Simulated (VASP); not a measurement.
Wanted: the native input for a VASP 6.6.1 run.

- Task: electric field gradients
- Functional: PBE
- Potentials or basis: VASP PAW PBE potentials, release 64 (Y_sv)
- Cutoff: 520 eV
- k mesh: 12 × 12 × 12
- Occupations: fermi-dirac, width 0.03 eV
- Spin: no spin polarisation
- Dipole correction: no
- Further INCAR settings: ALGO = Normal; EDIFF = 1e-08; NBANDS = 12

The structure of Y lies in POSCAR:

```
Y
1.0
    0.0000000000      2.4890004905      2.4890004905
    2.4890004905      0.0000000000      2.4890004905
    2.4890004905      2.4890004905      0.0000000000
Y
1
Direct
    0.0000000000      0.0000000000      0.0000000000
```

This cell differs from its parent crystal: volume scaled by 0.95.

These files were run (other wordings do the same):

INCAR

```
ALGO = Normal
EDIFF = 1E-8
ENCUT = 520
GGA = PE
ISIF = 2
ISMEAR = -1
LASPH = T
LCHARG = F
LEFG = T
LREAL = F
LWAVE = F
NBANDS = 12
NELM = 60
PREC = Accurate
SIGMA = 0.03
```

KPOINTS

```
k-points
0
Gamma
  12 12 12
```

Potentials or basis: VASP PAW PBE potentials, release 64 (Y_sv).

Launch:

```bash
$ cat potpaw_PBE.64/Y_sv/POTCAR > POTCAR
$ mpirun -np 1 vasp_std > vasp.out
```

Results of the run:

| Quantity | Value |
| --- | --- |
| Pressure | 2.0 GPa |

Caveat: without QUAD_EFG the Cq values of the log hold for a quadrupole moment of 1 mb, not for the nuclei.

Wall time 26 s on 1 thread of Intel(R) Xeon(R) Platinum 8259CL CPU @ 2.50GHz (Skylake/Cascade Lake) (shared host), peak memory 0.19 GiB.
